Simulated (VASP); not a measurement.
The system is Ag.

```
Ag
1.0
     2.93000    0.00000    0.00000
    -1.46500    2.53745    0.00000
     0.00000    0.00000    4.79000
Ag
2
Direct
  0.33333 0.66667 0.25000
  0.66667 0.33333 0.75000
```

This isn't the form of Ag at room conditions, which is fcc.

| Quantity | Value |
| --- | --- |
| Program | VASP 6.6.1 |
| Task | relaxation of cell and atoms |
| Functional | PBEsol |
| Potentials or basis | VASP PAW PBE potentials, release 64 (Ag) |
| Cutoff | 500 eV |
| k mesh | 9 × 9 × 5 |
| Occupations | gaussian, width 0.05 eV |
| Spin | no spin polarisation |

At the start: pressure -6.8 GPa; volume 17.81 Å³/atom.

**Question.** How do energy, volume and symmetry change on relaxing?

**Answer.** Over 6 steps the energy falls by 28.4 meV/atom and the volume is 16.58 Å³/atom (-6.9 %); space group P6_3/mmc (No. 194, to 0.1 Å) before and after.

The path:
```csv
step,energy change (eV),largest force (eV/Å),pressure (GPa),volume (Å³)
1,0.0000,0.0000,-6.81,35.61
2,-0.0338,0.0000,5.65,31.85
3,-0.0563,0.0000,0.03,33.20
4,-0.0563,0.0000,0.20,33.16
5,-0.0567,0.0000,0.17,33.17
6,-0.0567,0.0000,0.16,33.17
```

Final structure:
```
Ag
1.0
     2.85045    0.00000    0.00000
    -1.42522    2.46856    0.00000
     0.00000    0.00000    4.71356
Ag
2
Direct
  0.33333 0.66667 0.25000
  0.66667 0.33333 0.75000
```

Caveat: the PAW data sets were made with another functional, which shifts forces and pressure a little.

Cost: the PBEsol cell relaxation behind this (2 atoms in its input) needed 50 s of wall time on one MPI rank of Intel Xeon 8481C. Launch command: `mpirun -np 1 vasp_std > vasp.out`. The host was shared, so the time is rough.
